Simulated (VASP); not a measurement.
# Cu12S in VASP: single point with PBE

Aim: the single point of Cu12S with PBE.

Everything below comes from runs of VASP 6.6.1. Logs are shortened: lines on timing, memory, paths and dates and some standing lists are left out, and cuts for length are marked.

## 1. The cell of the first run

The cell holds a slab with vacuum, 13 atoms: a = 5.132 Å, b = 5.132 Å, c = 19.028 Å, α = 90.00°, β = 90.00°, γ = 90.00°.

## 2. Single point, PBE

Input file INCAR:

```
PREC = Accurate
ENCUT = 520
EDIFF = 1E-6
ISMEAR = 0
SIGMA = 0.1
LREAL = False
LASPH = True
NELM = 80
ALGO = Normal
ISIF = 2
LWAVE = False
LCHARG = False
LDIPOL = True
IDIPOL = 3
DIPOL = 0.5 0.5 0.318
GGA = PE
NBANDS = 81
```

Input file KPOINTS:

```
Automatic mesh
0
Gamma
  5 5 1
```

Input file POSCAR:

```
Cu12S
1.0
    5.1319544654      0.0000000000      0.0000000000
    0.0000000000      5.1319544654      0.0000000000
    0.0000000000      0.0000000000     19.0279314150
Cu S
12 1
Direct
    0.2500000000      0.2500000000      0.2102172807
    0.2500000000      0.7500000000      0.2102172807
    0.7500000000      0.2500000000      0.2102172807
    0.7500000000      0.7500000000      0.2102172807
    0.0000000000      0.0000000000      0.3029241254
    0.0000000000      0.5000000000      0.3029241254
    0.5000000000      0.0000000000      0.3029241254
    0.5000000000      0.5000000000      0.3029241254
    0.2500000000      0.2500000000      0.3956253179
    0.2500000000      0.7500000000      0.3956253179
    0.7500000000      0.2500000000      0.3956253179
    0.7500000000      0.7500000000      0.3956253179
    0.3333333333      0.3333333333      0.4982173484
```

Potentials or basis: VASP PAW PBE potentials, release 64 (Cu, S).

Started as:

```
$ cat potpaw_PBE.64/Cu/POTCAR potpaw_PBE.64/S/POTCAR > POTCAR
$ mpirun -np 1 vasp_std > vasp.out
```

OUTCAR:

```text
PREC = Accurate
   ENCUT = 520
   EDIFF = 1E-6
   ISMEAR = 0
   LREAL = False
   LASPH = True
   NELM = 80
   ISIF = 2
   GGA = PE

 ion  position               nearest neighbor table
   1  0.250  0.250  0.210-   5 2.53   6 2.53   7 2.53   8 2.53   2 2.57   3 2.57   2 2.57   3 2.57

   2  0.250  0.750  0.210-   5 2.53   6 2.53   7 2.53   8 2.53   1 2.57   4 2.57   1 2.57   4 2.57

   3  0.750  0.250  0.210-   5 2.53   6 2.53   7 2.53   8 2.53   1 2.57   4 2.57   4 2.57   1 2.57

   4  0.750  0.750  0.210-   5 2.53   6 2.53   7 2.53   8 2.53   2 2.57   3 2.57   3 2.57   2 2.57

   5  0.000  0.000  0.303-   9 2.53  10 2.53  11 2.53  12 2.53   1 2.53   2 2.53   3 2.53   4 2.53
                             6 2.57   7 2.57   6 2.57   7 2.57
   6  0.000  0.500  0.303-   9 2.53  10 2.53  11 2.53  12 2.53   1 2.53   2 2.53   3 2.53   4 2.53
                             5 2.57   8 2.57   5 2.57   8 2.57
   7  0.500  0.000  0.303-   9 2.53  10 2.53  11 2.53  12 2.53   1 2.53   2 2.53   3 2.53   4 2.53
                             5 2.57   8 2.57   8 2.57   5 2.57
   8  0.500  0.500  0.303-   9 2.53  10 2.53  11 2.53  12 2.53   1 2.53   2 2.53   3 2.53   4 2.53
                             6 2.57   7 2.57   7 2.57   6 2.57
   9  0.250  0.250  0.396-  13 2.04   6 2.53   7 2.53   8 2.53   5 2.53  11 2.57  10 2.57  10 2.57
                            11 2.57
  10  0.250  0.750  0.396-   5 2.53   6 2.53   7 2.53   8 2.53   9 2.57  12 2.57   9 2.57  12 2.57

  11  0.750  0.250  0.396-   5 2.53   6 2.53   7 2.53   8 2.53   9 2.57  12 2.57  12 2.57   9 2.57

  12  0.750  0.750  0.396-   5 2.53   6 2.53   7 2.53   8 2.53  10 2.57  11 2.57  11 2.57  10 2.57

  13  0.333  0.333  0.498-   9 2.04

  LATTYP: Found a simple tetragonal cell.
 ALAT       =     5.1319544654
 C/A-ratio  =     3.7077358233

  Lattice vectors:

 A1 = (   5.1319544654,   0.0000000000,   0.0000000000)
 A2 = (   0.0000000000,   5.1319544654,   0.0000000000)
 A3 = (   0.0000000000,   0.0000000000,  19.0279314150)

Analysis of symmetry for initial positions (statically):
=====================================================================
 Subroutine PRICEL returns:
 Original cell was already a primitive cell.

 Routine SETGRP: Setting up the symmetry group for a
 simple tetragonal supercell.

 Subroutine GETGRP returns: Found  2 space group operations
 (whereof  2 operations were pure point group operations)
 out of a pool of 16 trial point group operations.

The static configuration has the point symmetry C_1h.

Analysis of symmetry for dynamics (positions and initial velocities):
=====================================================================
 Subroutine PRICEL returns:
 Original cell was already a primitive cell.

 Routine SETGRP: Setting up the symmetry group for a
 simple tetragonal supercell.

 Subroutine GETGRP returns: Found  2 space group operations
 (whereof  2 operations were pure point group operations)
 out of a pool of 16 trial point group operations.

The dynamic configuration has the point symmetry C_1h.

 Subroutine INISYM returns: Found  2 space group operations
 (whereof  2 operations are pure point group operations),
 and found     1 'primitive' translations

----------------------------------------------------------------------------------------

                                     Primitive cell

  volume of cell :     501.1378

  direct lattice vectors                    reciprocal lattice vectors
     5.131954465  0.000000000  0.000000000     0.194857536  0.000000000  0.000000000
     0.000000000  5.131954465  0.000000000     0.000000000  0.194857536  0.000000000
     0.000000000  0.000000000 19.027931415     0.000000000  0.000000000  0.052554320

  length of vectors
     5.131954465  5.131954465 19.027931415     0.194857536  0.194857536  0.052554320

  position of ions in fractional coordinates (direct lattice)
     0.250000000  0.250000000  0.210217281
     0.250000000  0.750000000  0.210217281
     0.750000000  0.250000000  0.210217281
     0.750000000  0.750000000  0.210217281
     0.000000000  0.000000000  0.302924125
     0.000000000  0.500000000  0.302924125
     0.500000000  0.000000000  0.302924125
     0.500000000  0.500000000  0.302924125
     0.250000000  0.250000000  0.395625318
     0.250000000  0.750000000  0.395625318
     0.750000000  0.250000000  0.395625318
     0.750000000  0.750000000  0.395625318
     0.333333333  0.333333333  0.498217348

  ion indices of the primitive-cell ions
   primitive index   ion index
                 1           1
                 2           2
                 3           3
                 4           4
                 5           5
                 6           6
                 7           7
                 8           8
                 9           9
                10          10
                11          11
                12          12
                13          13

----------------------------------------------------------------------------------------

 KPOINTS: Automatic mesh

Automatic generation of k-mesh.
 Grid dimensions read from file:
 generate k-points for:    5    5    1

 Generating k-lattice:

  Cartesian coordinates                     Fractional coordinates (reciprocal lattice)
     0.038971507  0.000000000  0.000000000     0.200000000  0.000000000  0.000000000
     0.000000000  0.038971507  0.000000000     0.000000000  0.200000000  0.000000000
     0.000000000  0.000000000  0.052554320     0.000000000  0.000000000  1.000000000

  Length of vectors
     0.038971507  0.038971507  0.052554320

  Shift w.r.t. Gamma in fractional coordinates (k-lattice)
     0.000000000  0.000000000  0.000000000

 Subroutine IBZKPT returns following result:
 ===========================================

 Found      9 irreducible k-points:

 Following reciprocal coordinates:
            Coordinates               Weight
  0.000000  0.000000  0.000000      1.000000
  0.200000  0.000000  0.000000      4.000000
  0.400000  0.000000  0.000000      4.000000
  0.200000  0.200000  0.000000      2.000000
 -0.200000  0.200000  0.000000      2.000000
  0.400000  0.200000  0.000000      4.000000
 -0.200000  0.400000  0.000000      4.000000
  0.400000  0.400000  0.000000      2.000000
 -0.400000  0.400000  0.000000      2.000000
   k-points           NKPTS =      9   k-points in BZ     NKDIM =      9   number of bands    NBANDS=     81
   number of dos      NEDOS =    301   number of ions     NIONS =     13
   total plane-waves  NPLWV = 230400
   dimension x,y,z NGX =    40 NGY =   40 NGZ =  144
   dimension x,y,z NGXF=    80 NGYF=   80 NGZF=  288
   ions per type =              12   1
   NGX,Y,Z   is equivalent  to a cutoff of  12.96, 12.96, 12.58 a.u.
   NGXF,Y,Z  is equivalent  to a cutoff of  25.92, 25.92, 25.16 a.u.
 SYSTEM =  unknown system
   PREC   = accura    normal or accurate (medium, high low for compatibility)
   ISTART =      0    job   : 0-new  1-cont  2-samecut
   ICHARG =      2    charge: 1-file 2-atom 10-const
   ISPIN  =      1    spin polarized calculation?
   LNONCOLLINEAR =      F non collinear calculations
   LSORBIT =      F    spin-orbit coupling
   LASPH  =      T    aspherical Exc in radial PAW
   ENCUT  =  520.0 eV  38.22 Ry    6.18 a.u.   9.54  9.54 35.38*2*pi/ulx,y,z
   NELM   =     80;   NELMIN=  2; NELMDL= -5     # of ELM steps
   EDIFF  = 0.1E-05   stopping-criterion for ELM
   LREAL  =      F    real-space projection
   EDIFFG = 0.1E-04   stopping-criterion for IOM
   NSW    =      0    number of steps for IOM
   IBRION =     -1    ionic relax: 0-MD 1-quasi-New 2-CG
   NFREE  =      0    steps in history (QN), initial steepest desc. (CG)
   ISIF   =      2    stress and relaxation
   ISYM   =      2    0-nonsym 1-usesym 2-fastsym
   POTIM  = 0.5000    time-step for ionic-motion
   TEBEG  =    0.0;   TEEND  =   0.0 temperature during run
   PSTRESS=    0.0 pullay stress
   NELECT =     138.0000    total number of electrons
   NUPDOWN=      -1.0000    fix difference up-down
   EMIN   =  10.00;   EMAX   =-10.00  energy-range for DOS
   EFERMI =   0.00;   METHOD = LEGACY
   ISMEAR =     0;   SIGMA  =   0.10  broadening in eV -4-tet -1-fermi 0-gaus
   EFERMI_NEDOS =   21; number of points for ismear=-14 and -15
   IALGO  =     38    algorithm
   IMIX   =      4    mixing-type and parameters
     AMIX     =   0.40;   BMIX     =  1.00
     AMIX_MAG =   1.60;   BMIX_MAG =  1.00
  volume/ion in A,a.u.               =      38.55       260.14
  Fermi-wavevector in a.u.,A,eV,Ry     =   1.065080  2.012709 15.434380  1.134395
  Thomas-Fermi vector in A             =   2.200620
   LORBIT       =      0    0 simple, 1 ext, 2 COOP (PROOUT), +10 PAW based schemes
   GGA     = PE    functional components
   LHFCALC =     F    Hartree Fock is set to
   AEXX    =    0.0000 exact exchange contribution
   IVDW    =     0    specifies the selected vdW correction
   LEPSILON=     F    determine dielectric tensor
   LRPA    =     F    only Hartree local field effects (RPA)
 non-spin polarized calculation
 Gauss-broadening in eV      SIGMA  =   0.10
  energy-cutoff  :      520.00
  volume of cell :      501.14
 maximum number of plane-waves:     13595
 NGX is ok and might be reduce to    40

 dipolmoment           0.000000      0.000000     -0.312609 electrons x Angstroem

 number of electron     137.9999785 magnetization

 dipolmoment           0.000000      0.000000      0.206921 electrons x Angstroem

 Free energy of the ion-electron system (eV)
  ---------------------------------------------------
  ext. energy  EPLUGINS =         0.00000000
  ---------------------------------------------------
  free energy    TOTEN  =       -44.22987940 eV

  energy without entropy =      -44.18229230  energy(sigma->0) =      -44.20608585

 E-fermi :  -1.1528     XC(G=0):  -5.0200

 val. band max:       -1.1697399580   @ k =  -0.4000   0.4000   0.0000
 cond. band min:      -1.1441584529   @ k =   0.2000   0.0000   0.0000
 fundamental gap:      0.0255815051
 Fermi energy:        -1.1527560702

 k-point     1 :       0.0000    0.0000    0.0000
  band No.  band energies     occupation
      1     -12.9440      2.00000
      2      -9.4923      2.00000
      3      -6.9368      2.00000
      4      -6.0356      2.00000
      5      -6.0347      2.00000
      6      -5.8372      2.00000
[... 73 lines left out ...]
     80       3.2985      0.00000
     81       4.1799      0.00000

 k-point     2 :       0.2000    0.0000    0.0000
  band No.  band energies     occupation
      1     -12.9328      2.00000
      2      -9.2664      2.00000
      3      -6.7539      2.00000
      4      -6.5463      2.00000
      5      -5.8880      2.00000
      6      -5.7445      2.00000
[... 73 lines left out ...]
     80       3.5260      0.00000
     81       3.8199      0.00000
[... 502 lines left out ...]
     80       4.6538      0.00000
     81       4.7826      0.00000

 k-point     9 :      -0.4000    0.4000    0.0000
  band No.  band energies     occupation
      1     -12.8900      2.00000
      2      -7.7689      2.00000
      3      -6.8833      2.00000
      4      -6.8591      2.00000
      5      -6.1881      2.00000
      6      -5.6840      2.00000
[... 73 lines left out ...]
     80       4.6540      0.00000
     81       4.7222      0.00000

------------------------ aborting loop because EDIFF is reached ----------------------------------------

 vacuum level on the upper side and lower side of the slab       (xc-potential included)         0.424        -0.943

  FORCE on cell =-STRESS in cart. coord.  units (eV):
  Direction    XX          YY          ZZ          XY          YZ          ZX
  --------------------------------------------------------------------------------------
  -------------------------------------------------------------------------------------
  Total       -3.9680943     -3.9680943      1.3812443      0.3087028      1.1288123      1.1288118
  in kB      -12.6863123    -12.6863123      4.4159476      0.9869473      3.6089026      3.6089008
  external PRESSURE =      -6.9855590 kB  Pullay stress =       0.0000000 kB

 VOLUME and BASIS-vectors are now :
 -----------------------------------------------------------------------------
  energy-cutoff  :      520.00
  volume of cell :      501.14
      direct lattice vectors                 reciprocal lattice vectors
     5.131954465  0.000000000  0.000000000     0.194857536  0.000000000  0.000000000
     0.000000000  5.131954465  0.000000000     0.000000000  0.194857536  0.000000000
     0.000000000  0.000000000 19.027931415     0.000000000  0.000000000  0.052554320

 POSITION                                       TOTAL-FORCE (eV/Angst)
 -----------------------------------------------------------------------------------
      1.28299      1.28299      4.00000         0.014747      0.014747      0.003575
      1.28299      3.84897      4.00000         0.001030     -0.016637     -0.032190
      3.84897      1.28299      4.00000        -0.016637      0.001030     -0.032190
      3.84897      3.84897      4.00000        -0.001163     -0.001163     -0.051622
      0.00000      0.00000      5.76402         0.021549      0.021549     -0.055277
      0.00000      2.56598      5.76402        -0.037685     -0.020190     -0.169545
      2.56598      0.00000      5.76402        -0.020190     -0.037685     -0.169545
      2.56598      2.56598      5.76402         0.038536      0.038536     -0.250398
      1.28299      1.28299      7.52793        -0.373684     -0.373684     -0.465458
      1.28299      3.84897      7.52793         0.059558     -0.236762      0.620652
      3.84897      1.28299      7.52793        -0.236762      0.059558      0.620652
      3.84897      3.84897      7.52793        -0.025880     -0.025880      0.012185
      1.71065      1.71065      9.48005         0.576581      0.576581     -0.030840
 -----------------------------------------------------------------------------------
    total drift:                               -0.000078     -0.000078     -0.000690

  FREE ENERGIE OF THE ION-ELECTRON SYSTEM (eV)
  ---------------------------------------------------
  free  energy   TOTEN  =       -44.2298793962 eV

  energy  without entropy=      -44.1822923043  energy(sigma->0) =      -44.20608585

 vacuum level on the upper side and lower side of the slab         4.572         3.170
```

Wall time 21 min (1 thread of Intel Xeon Platinum 8275CL at 3.00GHz (Skylake/Cascade Lake), shared host); peak memory 0.64 GiB.

What came out:

```
Free energy            : -44.2299 eV
Largest force          : 0.816 eV/Å
Band gap on the k mesh : zero (bands 69 and 70 overlap by 0.62 eV)
```

Forces in eV/Å, atoms in the order of the input:
```
Cu   0.015  0.015  0.004
Cu   0.001 -0.017 -0.032
Cu  -0.017  0.001 -0.032
Cu  -0.001 -0.001 -0.052
Cu   0.022  0.022 -0.055
Cu  -0.038 -0.020 -0.170
Cu  -0.020 -0.038 -0.170
Cu   0.039  0.039 -0.250
Cu  -0.374 -0.374 -0.465
Cu   0.060 -0.237  0.621
Cu  -0.237  0.060  0.621
Cu  -0.026 -0.026  0.012
S    0.577  0.577 -0.031
```

Levels at points of the mesh, in eV from the Fermi level:
```csv
k point,band 65,band 66,band 67,band 68,band 69,band 70,band 71,band 72,band 73,band 74
"(0.00, 0.00, 0.00)",-1.12,-1.02,-0.25,-0.22,-0.05,-0.05,0.02,0.60,0.91,1.97
```

The gap in the log of VASP goes by the Fermi energy; the results here count the filled bands.